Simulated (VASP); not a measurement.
Here is a VASP 6.6.1 calculation.

INCAR

```
PREC = Accurate ; ENCUT = 600
EDIFF = 1E-7 ; ISMEAR = 0
SIGMA = 0.02 ; LREAL = F
LASPH = T ; NELM = 120
ALGO = Normal ; ISIF = 3
LWAVE = F ; LCHARG = F
IBRION = 2 ; NSW = 100
EDIFFG = -0.002 ; GGA_COMPAT = F
NELMIN = 4
```

File KPOINTS:

```
Automatic mesh
0
Gamma
  10 10 10
```

The input POSCAR:

```
AlN
1.0
    0.0000000000      2.1839935596      2.1839935596
    2.1839935596      0.0000000000      2.1839935596
    2.1839935596      2.1839935596      0.0000000000
Al N
1 1
Direct
    0.0000000000      0.0000000000      0.0000000000
    0.7500000000      0.7500000000      0.7500000000
```

Potentials or basis: VASP PAW LDA potentials, release 64 (Al, N).

Command:

```bash
$ cat potpaw_LDA.64/Al/POTCAR potpaw_LDA.64/N/POTCAR > POTCAR
$ mpirun -np 1 vasp_std > vasp.out
```

(1) Predict the relaxed volume.

(2) Predict the band gap on the k mesh.

Answers

(1) 10.26 Å³/atom.

(2) 3.23 eV (least direct gap 4.37 eV).

Cost: the LDA cell relaxation behind this (2 atoms in its input) needed 24 s (wall time) on one MPI rank of Intel Xeon 8481C. The host was shared with other jobs.
